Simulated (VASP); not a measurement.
# KVF3 (Pm-3m) in VASP: single point with LDA+U

Aim: the single point of KVF3 with LDA+U.

Everything below comes from runs of VASP 6.6.1. Logs are shortened: lines on timing, memory, paths and dates and some standing lists are left out, and cuts for length are marked.

### 1 The cell of the first run

It takes space group Pm-3m (No. 221, cubic). The conventional cell has a = 4.131 Å, b = 4.131 Å, c = 4.131 Å, α = 90.00°, β = 90.00°, γ = 90.00°. Within 3.8 Å of K (site symmetry m-3m) lie 12 F at 2.92 Å and 8 V at 3.58 Å. V (site symmetry m-3m) has 6 F at 2.07 Å within 2.7 Å. Within 2.7 Å of F (site symmetry 4/mmm) lie 2 V at 2.07 Å.

### 2 Single point, LDA+U

INCAR

```
PREC = Accurate ; ENCUT = 1350
EDIFF = 1E-6 ; ISMEAR = 0
SIGMA = 0.05 ; LREAL = F
LASPH = T ; NELM = 200
ALGO = Normal ; ISIF = 2
LWAVE = F ; LCHARG = T
LMAXMIX = 4 ; LDAU = T
LDAUTYPE = 2 ; LDAUL = -1 2 -1
LDAUU = 0 3 0 ; LDAUJ = 0 0 0
LDAUPRINT = 1 ; GGA = CA
LELF = T ; LVHAR = T
NBANDS = 30 ; GGA_COMPAT = F
```

KPOINTS

```
Automatic mesh
0
Gamma
  5 5 5
```

POSCAR

```
KVF3
1.0
    4.1310003900      0.0000000000      0.0000000000
    0.0000000000      4.1310003900      0.0000000000
    0.0000000000      0.0000000000      4.1310003900
K V F
1 1 3
Direct
    0.0000000000      0.0000000000      0.0000000000
    0.5000000000      0.5000000000      0.5000000000
    0.5000000000      0.5000000000      0.0000000000
    0.0000000000      0.5000000000      0.5000000000
    0.5000000000      0.0000000000      0.5000000000
```

Potentials or basis: VASP PAW LDA potentials, release 64 (K_sv, V_sv, F_h).

Run with:

```sh
cat potpaw_LDA.64/K_sv/POTCAR potpaw_LDA.64/V_sv/POTCAR potpaw_LDA.64/F_h/POTCAR > POTCAR
mpirun -np 1 vasp_std > vasp.out
```

OUTCAR:

```text
PREC = Accurate
   ENCUT = 1350
   EDIFF = 1E-6
   ISMEAR = 0
   LREAL = F
   LASPH = T
   NELM = 200
   ISIF = 2
   GGA = CA

 ion  position               nearest neighbor table
   1  0.000  0.000  0.000-
   2  0.500  0.500  0.500-   3 2.07   4 2.07   5 2.07   3 2.07   5 2.07   4 2.07
   3  0.500  0.500  0.000-   2 2.07   2 2.07
   4  0.000  0.500  0.500-   2 2.07   2 2.07
   5  0.500  0.000  0.500-   2 2.07   2 2.07

  LATTYP: Found a simple cubic cell.
 ALAT       =     4.1310003900

  Lattice vectors:

 A1 = (   4.1310003900,   0.0000000000,   0.0000000000)
 A2 = (   0.0000000000,   4.1310003900,   0.0000000000)
 A3 = (   0.0000000000,   0.0000000000,   4.1310003900)

Analysis of symmetry for initial positions (statically):
=====================================================================
 Subroutine PRICEL returns:
 Original cell was already a primitive cell.

 Routine SETGRP: Setting up the symmetry group for a
 simple cubic supercell.

 Subroutine GETGRP returns: Found 48 space group operations
 (whereof 48 operations were pure point group operations)
 out of a pool of 48 trial point group operations.

The static configuration has the point symmetry O_h .

Analysis of symmetry for dynamics (positions and initial velocities):
=====================================================================
 Subroutine PRICEL returns:
 Original cell was already a primitive cell.

 Routine SETGRP: Setting up the symmetry group for a
 simple cubic supercell.

 Subroutine GETGRP returns: Found 48 space group operations
 (whereof 48 operations were pure point group operations)
 out of a pool of 48 trial point group operations.

The dynamic configuration has the point symmetry O_h .

 Subroutine INISYM returns: Found 48 space group operations
 (whereof 48 operations are pure point group operations),
 and found     1 'primitive' translations

----------------------------------------------------------------------------------------

                                     Primitive cell

  volume of cell :      70.4962

  direct lattice vectors                    reciprocal lattice vectors
     4.131000390  0.000000000  0.000000000     0.242072115  0.000000000  0.000000000
     0.000000000  4.131000390  0.000000000     0.000000000  0.242072115  0.000000000
     0.000000000  0.000000000  4.131000390     0.000000000  0.000000000  0.242072115

  length of vectors
     4.131000390  4.131000390  4.131000390     0.242072115  0.242072115  0.242072115

  position of ions in fractional coordinates (direct lattice)
     0.000000000  0.000000000  0.000000000
     0.500000000  0.500000000  0.500000000
     0.500000000  0.500000000  0.000000000
     0.000000000  0.500000000  0.500000000
     0.500000000  0.000000000  0.500000000

  ion indices of the primitive-cell ions
   primitive index   ion index
                 1           1
                 2           2
                 3           3
                 4           4
                 5           5

----------------------------------------------------------------------------------------

 KPOINTS: Automatic mesh

Automatic generation of k-mesh.
 Grid dimensions read from file:
 generate k-points for:    5    5    5
[... 32 lines left out ...]
   number of dos      NEDOS =    301   number of ions     NIONS =      5
   total plane-waves  NPLWV = 125000
   dimension x,y,z NGX =    50 NGY =   50 NGZ =   50
   dimension x,y,z NGXF=   100 NGYF=  100 NGZF=  100
   ions per type =               1   1   3
   NGX,Y,Z   is equivalent  to a cutoff of  20.12, 20.12, 20.12 a.u.
   NGXF,Y,Z  is equivalent  to a cutoff of  40.24, 40.24, 40.24 a.u.
 SYSTEM =  unknown system
   PREC   = accura    normal or accurate (medium, high low for compatibility)
   ISTART =      0    job   : 0-new  1-cont  2-samecut
   ICHARG =      2    charge: 1-file 2-atom 10-const
   ISPIN  =      1    spin polarized calculation?
   LNONCOLLINEAR =      F non collinear calculations
   LSORBIT =      F    spin-orbit coupling
   LASPH  =      T    aspherical Exc in radial PAW
   ENCUT  = 1350.0 eV  99.22 Ry    9.96 a.u.  12.38 12.38 12.38*2*pi/ulx,y,z
   NELM   =    200;   NELMIN=  2; NELMDL= -5     # of ELM steps
   EDIFF  = 0.1E-05   stopping-criterion for ELM
   LREAL  =      F    real-space projection
   EDIFFG = 0.1E-04   stopping-criterion for IOM
   NSW    =      0    number of steps for IOM
   IBRION =     -1    ionic relax: 0-MD 1-quasi-New 2-CG
   NFREE  =      0    steps in history (QN), initial steepest desc. (CG)
   ISIF   =      2    stress and relaxation
   ISYM   =      2    0-nonsym 1-usesym 2-fastsym
   POTIM  = 0.5000    time-step for ionic-motion
   TEBEG  =    0.0;   TEEND  =   0.0 temperature during run
   PSTRESS=    0.0 pullay stress
   NELECT =      43.0000    total number of electrons
   NUPDOWN=      -1.0000    fix difference up-down
   EMIN   =  10.00;   EMAX   =-10.00  energy-range for DOS
   EFERMI =   0.00;   METHOD = LEGACY
   ISMEAR =     0;   SIGMA  =   0.05  broadening in eV -4-tet -1-fermi 0-gaus
   EFERMI_NEDOS =   21; number of points for ismear=-14 and -15
   IALGO  =     38    algorithm
   IMIX   =      4    mixing-type and parameters
     AMIX     =   0.40;   BMIX     =  1.00
     AMIX_MAG =   1.60;   BMIX_MAG =  1.00
  volume/ion in A,a.u.               =      14.10        95.15
  Fermi-wavevector in a.u.,A,eV,Ry     =   1.388382  2.623662 26.226665  1.927606
  Thomas-Fermi vector in A             =   2.512514
   LORBIT       =      0    0 simple, 1 ext, 2 COOP (PROOUT), +10 PAW based schemes
 LDA+U is selected, type is set to LDAUTYPE =  2
   angular momentum for each species LDAUL =    -1    2   -1
   U (eV)           for each species LDAUU =   0.0  3.0  0.0
   J (eV)           for each species LDAUJ =   0.0  0.0  0.0
   GGA     = CA    functional components
   LHFCALC =     F    Hartree Fock is set to
   AEXX    =    0.0000 exact exchange contribution
   IVDW    =     0    specifies the selected vdW correction
   LEPSILON=     F    determine dielectric tensor
   LRPA    =     F    only Hartree local field effects (RPA)
 non-spin polarized calculation
 Gauss-broadening in eV      SIGMA  =   0.05
  energy-cutoff  :     1350.00
  volume of cell :       70.50
 maximum number of plane-waves:      8025
 NGX is ok and might be reduce to    50

atom =   2  type =  2  l = 2

 onsite density matrix

spin component  1

  0.4557 -0.0000  0.0000  0.0000  0.0000
 -0.0000  0.4557  0.0000  0.0000 -0.0000
  0.0000  0.0000  0.0958  0.0000 -0.0000
  0.0000  0.0000  0.0000  0.4557  0.0000
  0.0000 -0.0000 -0.0000  0.0000  0.0958

spin component  2

  0.4557 -0.0000  0.0000  0.0000  0.0000
 -0.0000  0.4557  0.0000  0.0000 -0.0000
  0.0000  0.0000  0.0958  0.0000 -0.0000
  0.0000  0.0000  0.0000  0.4557  0.0000
  0.0000 -0.0000 -0.0000  0.0000  0.0958

 occupancies and eigenvectors

  o =  0.0958  v =  0.0000 -0.0000 -0.0047  0.0000 -1.0000  0.0000  0.0000  0.0000  0.0000  0.0000      0.0000  0.0000  0.0000  0.0000  0.0000  0.0000  0.0000  0.0000  0.0000  0.0000
  o =  0.0958  v =  0.0000  0.0000  0.0000  0.0000  0.0000  0.0000 -0.0000 -0.0047  0.0000 -1.0000      0.0000  0.0000  0.0000  0.0000  0.0000  0.0000  0.0000  0.0000  0.0000  0.0000
  o =  0.0958  v =  0.0000  0.0000  0.0000  0.0000  0.0000  0.0000  0.0000  1.0000 -0.0000 -0.0047      0.0000  0.0000  0.0000  0.0000  0.0000  0.0000  0.0000  0.0000  0.0000  0.0000
  o =  0.0958  v =  0.0000  0.0000  1.0000 -0.0000 -0.0047  0.0000  0.0000  0.0000  0.0000  0.0000      0.0000  0.0000  0.0000  0.0000  0.0000  0.0000  0.0000  0.0000  0.0000  0.0000
  o =  0.4557  v =  1.0000  0.0000  0.0000  0.0000  0.0000  0.0000  0.0000  0.0000  0.0000  0.0000      0.0000  0.0000  0.0000  0.0000  0.0000  0.0000  0.0000  0.0000  0.0000  0.0000
  o =  0.4557  v =  0.0000  0.0000  0.0000  0.0000  0.0000  1.0000  0.0000  0.0000  0.0000  0.0000      0.0000  0.0000  0.0000  0.0000  0.0000  0.0000  0.0000  0.0000  0.0000  0.0000
  o =  0.4557  v =  0.0000 -0.9600 -0.0000  0.2800 -0.0000  0.0000  0.0000  0.0000  0.0000  0.0000      0.0000  0.0000  0.0000  0.0000  0.0000  0.0000  0.0000  0.0000  0.0000  0.0000
  o =  0.4557  v =  0.0000  0.0000  0.0000  0.0000  0.0000  0.0000 -0.9600 -0.0000  0.2800 -0.0000      0.0000  0.0000  0.0000  0.0000  0.0000  0.0000  0.0000  0.0000  0.0000  0.0000
  o =  0.4557  v =  0.0000  0.0000  0.0000  0.0000  0.0000  0.0000  0.2800  0.0000  0.9600  0.0000      0.0000  0.0000  0.0000  0.0000  0.0000  0.0000  0.0000  0.0000  0.0000  0.0000
  o =  0.4557  v =  0.0000  0.2800  0.0000  0.9600  0.0000  0.0000  0.0000  0.0000  0.0000  0.0000      0.0000  0.0000  0.0000  0.0000  0.0000  0.0000  0.0000  0.0000  0.0000  0.0000

 number of electron      42.9999991 magnetization

 Free energy of the ion-electron system (eV)
  ---------------------------------------------------
  ext. energy  EPLUGINS =         0.00000000
  ---------------------------------------------------
  free energy    TOTEN  =       -27.16203834 eV

  energy without entropy =      -27.15490256  energy(sigma->0) =      -27.15847045

 E-fermi :   5.1922     XC(G=0): -10.4397

 val. band max:        5.1569311701   @ k =   0.4000   0.4000   0.0000
 cond. band min:       5.2965931556   @ k =   0.4000   0.2000   0.2000
 fundamental gap:      0.1396619854
 Fermi energy:         5.1922153255

 k-point     1 :       0.0000    0.0000    0.0000
  band No.  band energies     occupation
      1     -59.2690      2.00000
      2     -33.6081      2.00000
      3     -33.6081      2.00000
      4     -33.6081      2.00000
      5     -26.5061      2.00000
      6     -20.8686      2.00000
[... 319 lines left out ...]
     29      11.2489      0.00000
     30      11.6778      0.00000

------------------------ aborting loop because EDIFF is reached ----------------------------------------

  FORCE on cell =-STRESS in cart. coord.  units (eV):
  Direction    XX          YY          ZZ          XY          YZ          ZX
  --------------------------------------------------------------------------------------
  -------------------------------------------------------------------------------------
  Total       -3.5651748     -3.5651748     -3.5651748     -0.0000000     -0.0000000      0.0000000
  in kB      -81.0262431    -81.0262431    -81.0262431     -0.0000000     -0.0000000      0.0000000
  external PRESSURE =     -81.0262431 kB  Pullay stress =       0.0000000 kB

 VOLUME and BASIS-vectors are now :
 -----------------------------------------------------------------------------
  energy-cutoff  :     1350.00
  volume of cell :       70.50
      direct lattice vectors                 reciprocal lattice vectors
     4.131000390  0.000000000  0.000000000     0.242072115  0.000000000  0.000000000
     0.000000000  4.131000390  0.000000000     0.000000000  0.242072115  0.000000000
     0.000000000  0.000000000  4.131000390     0.000000000  0.000000000  0.242072115

 POSITION                                       TOTAL-FORCE (eV/Angst)
 -----------------------------------------------------------------------------------
      0.00000      0.00000      0.00000         0.000000      0.000000      0.000000
      2.06550      2.06550      2.06550         0.000000      0.000000      0.000000
      2.06550      2.06550      0.00000         0.000000      0.000000      0.000000
      0.00000      2.06550      2.06550         0.000000      0.000000      0.000000
      2.06550      0.00000      2.06550         0.000000      0.000000      0.000000
 -----------------------------------------------------------------------------------
    total drift:                                0.000000     -0.000000      0.000000

  FREE ENERGIE OF THE ION-ELECTRON SYSTEM (eV)
  ---------------------------------------------------
  free  energy   TOTEN  =       -27.1620383411 eV

  energy  without entropy=      -27.1549025595  energy(sigma->0) =      -27.15847045
```

It took 1.8 min on 1 thread of Intel Xeon Platinum 8375C at 2.90GHz (Ice Lake), shared host; peak memory 0.32 GiB.

What came out:

```yaml
Free_energy: -27.1620 eV
Pressure: -8.1 GPa
Band_gap_on_the_k_mesh: zero (an odd number of electrons rules out a gap without spin polarisation)
```

Eigenvalues of the final occupation matrices:
```tsv
site	spin	trace	eigenvalues
site 2 d	1	1.56	0.10 0.10 0.46 0.46 0.46
site 2 d	2	1.56	0.10 0.10 0.46 0.46 0.46
```

Caveat: the cell stands under tension; an odd number of electrons without spin polarisation forces a metal; a magnetic or distorted state may lie lower; the run has no spin polarisation; U without spin polarisation on a metal has little footing.

The gap in the log of VASP goes by the Fermi energy; the results here count the filled bands.